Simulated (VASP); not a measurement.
Input of a VASP 6.6.1 run:

Contents of INCAR:

```
SYSTEM = Au
PREC     = Accurate       ! precision mode
ENCUT    = 500            ! plane-wave cutoff, eV
EDIFF    = 1E-6           ! SCF threshold, eV
ISMEAR   = 0              ! smearing method
SIGMA    = 0.1            ! smearing width, eV
LREAL    = .False.        ! projectors in reciprocal space
LASPH    = .True.         ! aspherical terms in the spheres
NELM     = 120            ! most SCF steps
ALGO     = Normal         ! electronic algorithm
ISIF     = 2              ! what is computed and relaxed
LWAVE    = .False.        ! write WAVECAR
LCHARG   = .True.         ! write CHGCAR
GGA      = PE             ! functional
LELF     = .True.         ! ELF
LVHAR    = .True.       
NBANDS   = 12             ! bands
GGA_COMPAT= .False.
```

KPOINTS

```
regular mesh
0
Gamma
  18 18 18
  0 0 0
```

POSCAR

```
Au
1.0
    0.0000000000      2.0791047671      2.0791047671
    2.0791047671      0.0000000000      2.0791047671
    2.0791047671      2.0791047671      0.0000000000
Au
1
Direct
    0.0000000000      0.0000000000      0.0000000000
```

Potentials or basis: VASP PAW PBE potentials, release 64 (Au).

The run is started by

```bash
$ cat potpaw_PBE.64/Au/POTCAR > POTCAR
$ mpirun -np 1 vasp_std > vasp.out
```

**Question.** Estimate the pressure.

**Answer.** -0.3 GPa.

**Question.** Estimate the band gap on the k mesh.

**Answer.** Zero (an odd number of electrons rules out a gap without spin polarisation).

Caveat: spin-orbit coupling is left out, which moves the levels of the heavy elements.

Run time: the PBE single point behind this took 35 s of wall time on one MPI rank of Intel Xeon 8481C. The host was shared, so the time is rough.
